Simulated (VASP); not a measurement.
BP2: single point with PBE

Crystal: BP2.

```
B P
1.0
     2.56169   -1.48024   -0.00023
     2.56169    1.48024   -0.00023
    -0.80054    0.00000    9.15795
B P
1 2
Cartesian
  0.0000 0.0000 0.0000
  3.4147 0.0000 1.1944
  0.9081 0.0000 7.9631
```

The cell was generated, and may not be a known phase.

```
Program                : VASP 6.6.1
Task                   : single point
Functional             : PBE
Potentials or basis    : VASP PAW PBE potentials, release 64 (B, P)
Cutoff                 : 500 eV
k mesh                 : 8 × 8 × 2
Occupations            : gaussian, width 0.2 eV
Spin                   : no spin polarisation
Dipole correction      : no
Further INCAR settings : ALGO = Normal; EDIFF = 1e-06; NBANDS = 14
```

```json
{
  "Pressure": "0.1 GPa",
  "Largest force": "0.066 eV/Å",
  "Band gap on the k mesh": "zero (an odd number of electrons rules out a gap without spin polarisation)"
}
```

Forces in eV/Å, atoms in the order of the input:
```
B    0.000  0.000  0.000
P   -0.003  0.000 -0.066
P    0.003  0.000  0.066
```

Stress tensor (GPa, compression positive):
```
 0.32  0.00 -0.01
 0.00  0.30  0.00
-0.01  0.00 -0.42
```

Levels at points of the mesh, in eV from the Fermi level:
```
           k point  band 4  band 5  band 6  band 7  band 8  band 9  band 10  band 11
(0.00, 0.00, 0.00)   -1.33    0.47    0.49    2.73    2.74    3.91     6.35     6.35
(0.50, 0.00, 0.00)   -6.67   -2.88   -2.16   -0.04    1.83    1.98     4.07     5.48
(0.50, 0.50, 0.00)   -6.67   -2.90   -2.15   -0.04    1.81    1.96     4.07     5.44
(0.00, 0.00, 0.50)   -1.41    0.47    0.49    2.73    2.74    4.74     6.04     6.35
(0.50, 0.00, 0.50)   -6.67   -2.88   -2.15   -0.03    1.82    1.98     4.05     5.39
(0.50, 0.50, 0.50)   -6.67   -2.90   -2.14   -0.04    1.81    1.96     4.04     5.44
```

Wall time 52 s on 1 thread of Intel Xeon 8481C, on a shared host, peak memory 0.2 GiB.

Caveat: an odd number of electrons without spin polarisation forces a metal; a magnetic or distorted state may lie lower.
